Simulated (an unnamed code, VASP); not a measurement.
## PbS: VASP beside the unnamed code

File INCAR:

```
ALGO = Normal ; EDIFF = 1E-6
ENCUT = 500 ; GGA = PS
GGA_COMPAT = F ; ISIF = 2
ISMEAR = 0 ; LASPH = T
LCHARG = F ; LREAL = F
LWAVE = F ; NBANDS = 28
NELM = 120 ; PREC = Accurate
SIGMA = 0.02
```

KPOINTS

```
k-points
0
Gamma
  8 8 6
```

Contents of POSCAR:

```
PbS
1.0
    2.0799526950     -5.9912968650      0.0000000000
    2.0799526950      5.9912968650      0.0000000000
    0.0000000000      0.0000000000      4.2793209400
Pb S
2 2
Direct
    0.8694366500      0.1305633500      0.7500000000
    0.1305633500      0.8694366500      0.2500000000
    0.6452029100      0.3547970900      0.8025784355
    0.3547970900      0.6452029100      0.2500000000
```

Input for the unnamed code:

```yaml
crystal:
  lattice:
    - [2.079952695, -5.991296865, 0.0]
    - [2.079952695, 5.991296865, 0.0]
    - [0.0, 0.0, 4.27932094]
  atoms:
    - { symbol: Pb, position: [0.86943665, 0.13056335, 0.75] }
    - { symbol: Pb, position: [0.13056335, 0.86943665, 0.25] }
    - { symbol: S, position: [0.64520291, 0.35479709, 0.8025784355] }
    - { symbol: S, position: [0.35479709, 0.64520291, 0.25] }
basis:
  ecutwfc: 420
kpoints:
  mp_grid: { grid: [8, 8, 6] }
hamiltonian:
  xc: pbesol
scf:
  occupations: { method: gaussian, width: 0.02 }
output:
  forces: true
  stress: true
  eigenvalues: true
```

Change from the starting cell: one atom moved.

Alike in both runs: task single point; functional PBEsol; k mesh 8 × 8 × 6; occupations gaussian, width 0.02 eV; no spin polarisation.

```csv
,VASP,unnamed code
version,VASP 6.6.1,unnamed code
potentials or method,"VASP PAW PBE potentials, release 64 (Pb_d, S)","scalar-relativistic, plane waves, PAW"
plane-wave cutoff (eV),500,420
valence electrons in the cell,40,40
```

The unnamed code gave:

- gap on the k mesh at the Fermi level (eV): 1.17
- least direct gap on the mesh (eV): 1.34
- pressure (GPa): -1.5
- traceless stress, the component that is largest in VASP (GPa): -0.78
- rms of the force components (eV/Å): 0.120

Q: Which values does VASP return?

A: gap on the k mesh at the Fermi level (eV): 1.17; least direct gap on the mesh (eV): 1.34; pressure (GPa): -1.5; traceless stress, the component that is largest in VASP (GPa): -0.78; rms of the force components (eV/Å): 0.121.

VASP's potentials were made for PBE, not for PBEsol. Atom by atom the forces differ by 0.002 eV/Å (rms over components).

Spin-orbit coupling is off throughout.
